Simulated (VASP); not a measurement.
A run of VASP 6.6.1 is set up as follows.

The input INCAR:

```
SYSTEM = Li
PREC     = Accurate       ! precision mode
ENCUT    = 750            ! plane-wave cutoff, eV
EDIFF    = 1E-6           ! SCF threshold, eV
ISMEAR   = -1             ! smearing method
SIGMA    = 0.05           ! smearing width, eV
LREAL    = .FALSE.        ! projectors in reciprocal space
LASPH    = .TRUE.         ! aspherical terms in the spheres
NELM     = 120            ! most SCF steps
ALGO     = Normal         ! electronic algorithm
ISIF     = 2              ! what is computed and relaxed
LWAVE    = .FALSE.        ! write WAVECAR
LCHARG   = .TRUE.         ! write CHGCAR
GGA      = CA             ! functional
LELF     = .TRUE.         ! ELF
LVHAR    = .TRUE.       
NBANDS   = 10             ! bands
GGA_COMPAT= .FALSE.
```

The input KPOINTS:

```
Automatic mesh
0
G
  8 8 4
  0 0 0
```

File POSCAR:

```
Li
1.0
    3.0244934661      0.0000000000      0.0000000000
   -1.5122467331      2.6192881752      0.0000000000
    0.0000000000      0.0000000000      4.8007070138
Li
2
Direct
    0.3333333333      0.6666666667      0.2500000000
    0.6666666667      0.3333333333      0.7500000000
```

Potentials or basis: VASP PAW LDA potentials, release 64 (Li_sv).

Command:

```sh
$ cat potpaw_LDA.64/Li_sv/POTCAR > POTCAR
$ mpirun -np 1 vasp_std > vasp.out
```

Task: What does it give for the pressure?

Result: -0.1 GPa.

Task: Predict the band gap on the k mesh.

Result: Zero (bands 3 and 4 overlap by 4.03 eV).

Time and hardware: the LDA single point behind this (2 atoms in its input) took 25 s on one MPI rank of Intel Xeon (Emerald Rapids). The host was shared with other jobs.
